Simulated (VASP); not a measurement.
# WSe2: single point with PBE

Crystal: WSe2.

```xyz
3
Lattice="0.0000 3.0925 3.0925 3.0925 0.0000 3.0925 3.0925 3.0925 0.0000" Properties=species:S:1:pos:R:3 pbc="T T T"
W     0.0000    0.0000    0.0000
Se    1.5462    1.5462    1.5462
Se    4.6387    4.6387    4.6387
```

- Program: VASP 6.6.1
- Task: single point
- Functional: PBE
- Potentials or basis: VASP PAW PBE potentials, release 64 (W_sv, Se)
- Cutoff: 500 eV
- k mesh: 6 × 6 × 6
- Occupations: fermi-dirac, width 0.02 eV
- Spin: no spin polarisation
- Dipole correction: no
- Further INCAR settings: ALGO = Normal; EDIFF = 1e-06; NBANDS = 20; ISYM = 0

```yaml
Pressure: 1.9 GPa
Band_gap_on_the_k_mesh: zero (bands 13 and 14 overlap by 0.72 eV)
```

Levels at points of the mesh, in eV from the Fermi level:
| k point | band 9 | band 10 | band 11 | band 12 | band 13 | band 14 | band 15 | band 16 | band 17 | band 18 |
| --- | --- | --- | --- | --- | --- | --- | --- | --- | --- | --- |
| (0.00, 0.00, 0.00) | -5.80 | -0.83 | -0.83 | -0.41 | -0.41 | -0.41 | 4.20 | 4.34 | 4.34 | 4.34 |
| (0.50, 0.00, 0.00) | -4.36 | -3.06 | -2.97 | -2.97 | -0.39 | -0.39 | 1.54 | 4.19 | 4.19 | 6.70 |
| (0.00, 0.50, 0.00) | -4.36 | -3.06 | -2.97 | -2.97 | -0.39 | -0.39 | 1.54 | 4.19 | 4.19 | 6.70 |
| (0.00, 0.00, 0.50) | -4.36 | -3.06 | -2.97 | -2.97 | -0.39 | -0.39 | 1.54 | 4.19 | 4.19 | 6.70 |
| (0.50, 0.50, 0.50) | -4.36 | -3.06 | -2.97 | -2.97 | -0.39 | -0.39 | 1.54 | 4.19 | 4.19 | 6.70 |
| (0.50, 0.50, 0.00) | -5.11 | -2.29 | -2.29 | -1.19 | 0.08 | 1.32 | 1.64 | 3.78 | 3.78 | 5.14 |
| (0.00, 0.50, 0.50) | -5.11 | -2.29 | -2.29 | -1.19 | 0.08 | 1.32 | 1.64 | 3.78 | 3.78 | 5.14 |
| (0.50, 0.00, 0.50) | -5.11 | -2.29 | -2.29 | -1.19 | 0.08 | 1.32 | 1.64 | 3.78 | 3.78 | 5.14 |

Run time: 52 s on 1 thread of Intel(R) Xeon(R) Processor (Emerald Rapids) (shared host), peak memory 0.26 GiB.

Caveat: the structure was generated, so it needn't be the stable form of WSe2; spin-orbit coupling is left out, which moves the levels of the heavy elements.
